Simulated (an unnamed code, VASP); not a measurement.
# Re: VASP beside the unnamed code

```
Re
1.0
     2.75983    0.00000    0.00000
    -1.37991    2.39008    0.00000
     0.00000    0.00000    4.45723
Re
2
Cartesian
  0.0000 1.5934 1.1143
  1.3799 0.7967 3.3429
```

Alike in both runs: task single point; functional r2SCAN; k mesh 19 × 19 × 10; occupations fermi-dirac, width 0.1 eV; no spin polarisation.

|  | VASP | unnamed code |
| --- | --- | --- |
| version | VASP 6.6.1 | unnamed code |
| potentials or method | VASP PAW PBE potentials, release 64 (Re) | plane waves (500 eV) with PAW, scalar-relativistic |
| plane-wave cutoff (eV) | 520 | 500 |
| valence electrons in the cell | 14 | 30 |

|  | VASP | unnamed code | unnamed code less VASP |
| --- | --- | --- | --- |
| pressure (GPa) | 0.1 | 0.0 | -0.06 |
| traceless stress, the component that is largest in VASP (GPa) | 0.10 | 0.18 | +0.080 |

VASP's potentials were made for PBE, not for r2SCAN. The functional is the same, so the differences come from potentials, cutoffs and numerics. VASP's potentials hold 14 valence electrons a cell and the unnamed code's 30, so a difference there can come from the potentials and not from the codes.

Neither program's run includes spin-orbit coupling.

Run times:

|  | VASP | unnamed code |
| --- | --- | --- |
| wall time | not given | 8.3 s |
| run on | 1 core | 2 threads |
| processor | Intel Xeon 6975P-C (Granite Rapids) | Arm Neoverse V1 |
| launch command | `mpirun -np 1 vasp_std > vasp.out` | `dft run input.yaml --threads 2 --pin off --max-ram 5120MiB --backend cpu --events-out ev --progress --plain --runs-dir out` |

Each time is that of a single run on a shared host, so it is rough. A run may also have computed things that aren't shown. The unnamed code was a development build.
